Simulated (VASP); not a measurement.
Wanted: the native input for a VASP 6.6.1 run.

| Quantity | Value |
| --- | --- |
| Task | relaxation of cell and atoms |
| Functional | PBE |
| Potentials or basis | VASP PAW PBE potentials, release 64 (Mg, Se) |
| Cutoff | 600 eV |
| k mesh | 3 × 3 × 4 |
| Occupations | gaussian, width 0.2 eV |
| Spin | no spin polarisation |
| Dipole correction | no |
| Further INCAR settings | ALGO = Normal; EDIFF = 1e-07; IBRION = 2; EDIFFG = -0.08; NSW = 36; ISIF = 3 |

The structure of Mg7Se lies in POSCAR:

```
Mg7Se
1.0
    6.3140174500      0.0000000000      0.0000000000
   -3.1570087200      5.4680995100      0.0000000000
    0.0000000000      0.0000000000      4.7230061000
Mg Se
7 1
Direct
    0.3134387900      0.0000000000      0.5000000000
    0.0000000000      0.3134387900      0.5000000000
    0.6865612100      0.6865612100      0.5000000000
    0.6865612100      0.0000000000      0.5000000000
    0.0000000000      0.6865612100      0.5000000000
    0.3134387900      0.3134387900      0.5000000000
    0.0000000000      0.0000000000      0.0000000000
    0.0000000000      0.0000000000      0.5000000000
```

The cell was generated, and may not be a known phase.

One way to write it, as run:

INCAR

```
SYSTEM = Mg7Se
PREC = Accurate
ENCUT = 600
EDIFF = 1E-7
ISMEAR = 0
SIGMA = 0.2
LREAL = .False.
LASPH = .True.
NELM = 120
ALGO = Normal
ISIF = 3
LWAVE = .False.
LCHARG = .False.
GGA = PE
IBRION = 2
NSW = 36
EDIFFG = -0.08
GGA_COMPAT = .False.
NELMIN = 4
```

KPOINTS

```
regular mesh
0
Gamma
  3 3 4
  0 0 0
```

Potentials or basis: VASP PAW PBE potentials, release 64 (Mg, Se).

Run with:

```console
$ cat potpaw_PBE.64/Mg/POTCAR potpaw_PBE.64/Se/POTCAR > POTCAR
$ mpirun -np 1 vasp_std > vasp.out
```

It gave:

```
Relaxed volume                        : 43.26 Å³/atom
Relaxed cell                          : a = 9.195 Å, b = 9.195 Å, c = 4.727 Å, α = 90.00°, β = 90.00°, γ = 120.00°
Space group after relaxing (to 0.1 Å) : P6/mmm (No. 191)
Energy gained by relaxing             : 3692.0 meV/atom
Ionic steps                           : 11
Pressure after relaxing               : 0.0 GPa
Largest force after relaxing          : 0.020 eV/Å
Band gap on the k mesh                : zero (bands 10 and 11 overlap by 0.66 eV)
```

Caveat: the k points lie up to 0.33 Å⁻¹ apart in the final cell, too coarse for converged energies and pressures of a metal; the volume moved by over 15 % at a fixed basis, so the end points are rough; semilocal functionals underestimate gaps, and a narrow one can read as zero.

It took 7.5 min on 1 thread of Intel Xeon 8481C, with other jobs on the host, peak memory 0.32 GiB.
